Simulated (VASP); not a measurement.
Write the native input for VASP 6.6.1 that does the following.

* Task: relaxation of shape and atoms at fixed volume
* Functional: PBE
* Potentials or basis: VASP PAW PBE potentials, release 64 (Sn_d, Se)
* Cutoff: 500 eV
* k mesh: 8 × 8 × 4
* Occupations: gaussian, width 0.05 eV
* Spin: no spin polarisation
* Dipole correction: no
* Further INCAR settings: ALGO = Normal; EDIFF = 1e-07; IBRION = 2; EDIFFG = -0.015; NSW = 60; ISIF = 4

The structure of SnSe2 lies in POSCAR:

```
SnSe2
1.0
    3.8087387106      0.0000000000      0.0000000000
   -1.9043693553      3.2984644798      0.0000000000
    0.0000000000      0.0000000000      6.1442860334
Sn Se
1 2
Direct
    0.0000000000      0.0000000000      0.0000000000
    0.3333333333      0.6666666667      0.2520000000
    0.6666666667      0.3333333333      0.7480000000
```

The input as run:

INCAR

```
SYSTEM = SnSe2
ALGO = Normal ; EDIFF = 1E-7
EDIFFG = -0.015 ; ENCUT = 500
GGA = PE ; GGA_COMPAT = .FALSE.
IBRION = 2 ; ISIF = 4
ISMEAR = 0 ; LASPH = .TRUE.
LCHARG = .FALSE. ; LREAL = .FALSE.
LWAVE = .FALSE. ; NELM = 120
NELMIN = 4 ; NSW = 60
PREC = Accurate ; SIGMA = 0.05
```

KPOINTS

```
k-points
0
G
  8 8 4
  0 0 0
```

Potentials or basis: VASP PAW PBE potentials, release 64 (Sn_d, Se).

Run with:

```sh
$ cat potpaw_PBE.64/Sn_d/POTCAR potpaw_PBE.64/Se/POTCAR > POTCAR
$ mpirun -np 1 vasp_std > vasp.out
```

Results of the run:

- Energy gained by relaxing: 12.9 meV/atom
- Ionic steps: 7
- Pressure after relaxing: 2.2 GPa
- Band gap on the k mesh: 0.60 eV (least direct gap 0.84 eV)

Caveat: semilocal functionals underestimate gaps, and a narrow one can read as zero; spin-orbit coupling is left out, which moves the levels of the heavy elements.

Run time: 2.9 min on 1 thread of Intel(R) Xeon(R) Processor (Emerald Rapids), with other jobs on the host, peak memory 0.21 GiB.
